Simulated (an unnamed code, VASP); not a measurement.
# Zr2B3 in VASP and in the unnamed code

Contents of INCAR:

```
PREC     = Accurate       # precision mode
ENCUT    = 600            # plane-wave cutoff, eV
EDIFF    = 1E-6           # SCF threshold, eV
ISMEAR   = 0              # smearing method
SIGMA    = 0.1            # smearing width, eV
LREAL    = F              # projectors in reciprocal space
LASPH    = T              # aspherical terms in the spheres
NELM     = 100            # most SCF steps
ALGO     = Normal         # electronic algorithm
ISIF     = 3              # what is computed and relaxed
LWAVE    = F              # write WAVECAR
LCHARG   = F              # write CHGCAR
GGA      = PE             # functional
IBRION   = 2              # ionic algorithm
NSW      = 90             # ionic steps
EDIFFG   = -0.04          # ionic threshold
```

File KPOINTS:

```
Automatic mesh
0
Gamma
  6 6 4
```

POSCAR

```
Zr2B3
1.0
    3.3065354200      0.0000000000      0.0000000000
   -1.6532677100      2.8635436700      0.0000000000
    0.0000000000      0.0000000000      6.2578578000
Zr B
2 3
Direct
    0.0000000000      0.0000000000      0.3172156700
    0.0000000000      0.0000000000      0.6827843300
    0.5000000000      0.0000000000      0.5000000000
    0.0000000000      0.5000000000      0.5000000000
    0.5000000000      0.5000000000      0.5000000000
```

Input for the unnamed code:

```yaml
crystal:
  lattice:
    - [3.30653542, 0.0, 0.0]
    - [-1.65326771, 2.86354367, 0.0]
    - [0.0, 0.0, 6.2578578]
  atoms:
    - { symbol: Zr, position: [0.0, 0.0, 0.31721567] }
    - { symbol: Zr, position: [0.0, 0.0, 0.68278433] }
    - { symbol: B, position: [0.5, 0.0, 0.5] }
    - { symbol: B, position: [0.0, 0.5, 0.5] }
    - { symbol: B, position: [0.5, 0.5, 0.5] }
basis:
  ecutwfc: 420
kpoints:
  mp_grid: { grid: [6, 6, 4] }
hamiltonian:
  xc: pbe
scf:
  occupations: { method: gaussian, width: 0.1 }
  lower_state_search: "off"
output:
  forces: true
  stress: true
  eigenvalues: true
relax:
  adjacent_minimum: "off"
  f_tol: 0.04
  max_steps: 70
  cell: { stress_tol: 0.4 }
```

Alike in both runs: task relaxation of cell and atoms; functional PBE; k mesh 6 × 6 × 4; occupations gaussian, width 0.1 eV; no spin polarisation.

|  | VASP | unnamed code |
| --- | --- | --- |
| version | VASP 6.6.1 | unnamed code |
| potentials or method | VASP PAW PBE potentials, release 64 (Zr_sv, B), cutoff 600 eV | scalar-relativistic, plane waves, PAW |
| valence electrons in the cell | 33 | 33 |

The unnamed code gave:

- gap on the k mesh at the Fermi level, each at its own relaxed structure (eV): none
- relaxed volume (Å³/atom): 14.54
- relaxed cell length with the largest relative difference (Å): 6.587

Question: Estimate VASP's values.

Answer: gap on the k mesh at the Fermi level, each at its own relaxed structure (eV): none; relaxed volume (Å³/atom): 14.56; relaxed cell length with the largest relative difference (Å): 6.578.

A gap of «none» marks a metal or a gap that the smearing closes.

The k mesh is coarse, so the values compare programs but aren't converged. Noted on VASP's run: the volume moved by over 15 %.

Cost of the runs:

- unnamed code: 13 s of wall time on 1 thread of an Intel Xeon at 2.7 GHz, started by `dft run input.yaml --threads 1 --pin off --max-ram 2560MiB --backend cpu --events-out ev --progress --plain --runs-dir out`.

Each run was timed once on a host shared with other jobs, which can slow it. The unnamed code's time covers its whole relaxation, of 7 steps. The unnamed code was a development build.
